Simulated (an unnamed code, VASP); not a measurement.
**One calculation of AlO, two programs**

```
CELL_PARAMETERS angstrom
2.93700 0.00000 0.00000
-1.46850 2.54351 0.00000
0.00000 0.00000 10.67685
ATOMIC_POSITIONS crystal
Al 0.66667 0.33333 0.47184
Al 0.33333 0.66667 0.97184
O 0.66667 0.33333 0.90816
O 0.33333 0.66667 0.40816
```

Alike in both runs: functional PBE; k mesh 18 × 18 × 4; occupations gaussian, width 0.1 eV; no spin polarisation.

The unnamed code relaxed the structure, and its values are those at the end. VASP's run is a single point on that final structure, the one shown.

|  | VASP | unnamed code |
| --- | --- | --- |
| version | VASP 6.6.1 | unnamed code |
| potentials or method | VASP PAW PBE potentials, release 64 (Al, O) | scalar-relativistic, plane waves, PAW |
| plane-wave cutoff (eV) | 520 | 420 |
| valence electrons in the cell | 18 | 18 |

```csv
,VASP,unnamed code,unnamed code less VASP
gap on the k mesh at the Fermi level (eV),none,none,-
pressure (GPa),0.0,0.0,-0.02
rms of the force components (eV/Å),0.006,0.000,-0.0059
```

A gap of «none» marks a metal or a gap that the smearing closes.

Run times:

- unnamed code: 16 s of wall time on 1 thread of an Intel Xeon Platinum 8488C (Sapphire Rapids), started by `dft run input.yaml --threads 1 --pin off --max-ram 2560MiB --backend cpu --events-out ev --progress --plain --runs-dir out`.

Each run was timed once on a host shared with other jobs, which can slow it. The unnamed code's time covers its whole relaxation, of 2 steps. The unnamed code was a development build.
